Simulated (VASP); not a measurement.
## In3Sb: single point with PBEsol

Crystal: In3Sb.

```xyz
4
Lattice="4.8370 0.0000 0.0000 0.0000 4.8370 0.0000 0.0000 0.0000 4.8370" Properties=species:S:1:pos:R:3 pbc="T T T"
In    2.4185    2.4185    0.0000
In    2.4185    0.0000    2.4185
In    0.0000    2.4185    2.4185
Sb    0.0000    0.0000    0.0000
```

```yaml
Program: VASP 6.6.1
Task: single point
Functional: PBEsol
Potentials_or_basis: VASP PAW PBE potentials, release 64 (In_d, Sb)
Cutoff: 520 eV
k_mesh: 14 × 14 × 14
Occupations: gaussian, width 0.1 eV
Spin: no spin polarisation
```

The pressure is -2.8 GPa. The band gap on the k mesh is zero (bands 22 and 23 overlap by 3.52 eV).

Levels at points of the mesh, in eV from the Fermi level:
| k point | band 18 | band 19 | band 20 | band 21 | band 22 | band 23 | band 24 | band 25 | band 26 | band 27 |
| --- | --- | --- | --- | --- | --- | --- | --- | --- | --- | --- |
| (0.00, 0.00, 0.00) | -2.76 | -2.76 | -2.76 | -2.32 | -2.32 | 2.33 | 2.33 | 2.33 | 3.87 | 3.87 |
| (0.50, 0.00, 0.00) | -3.85 | -1.77 | -1.47 | -1.47 | -0.14 | -0.14 | 0.23 | 1.13 | 4.42 | 4.53 |
| (0.50, 0.50, 0.00) | -5.84 | -5.61 | -0.51 | -0.06 | 0.34 | 0.34 | 1.40 | 1.60 | 1.60 | 1.88 |
| (0.50, 0.50, 0.50) | -4.35 | -4.35 | -3.87 | -3.87 | -3.87 | -3.04 | 5.29 | 5.29 | 5.29 | 7.85 |

Run time: 5.8 min on 1 thread of Oxide Virtual Turin-like Processor, on a shared host, peak memory 0.42 GiB.

Caveat: the PAW data sets were made with another functional, which shifts forces and pressure a little; spin-orbit coupling is left out, which moves the levels of the heavy elements.
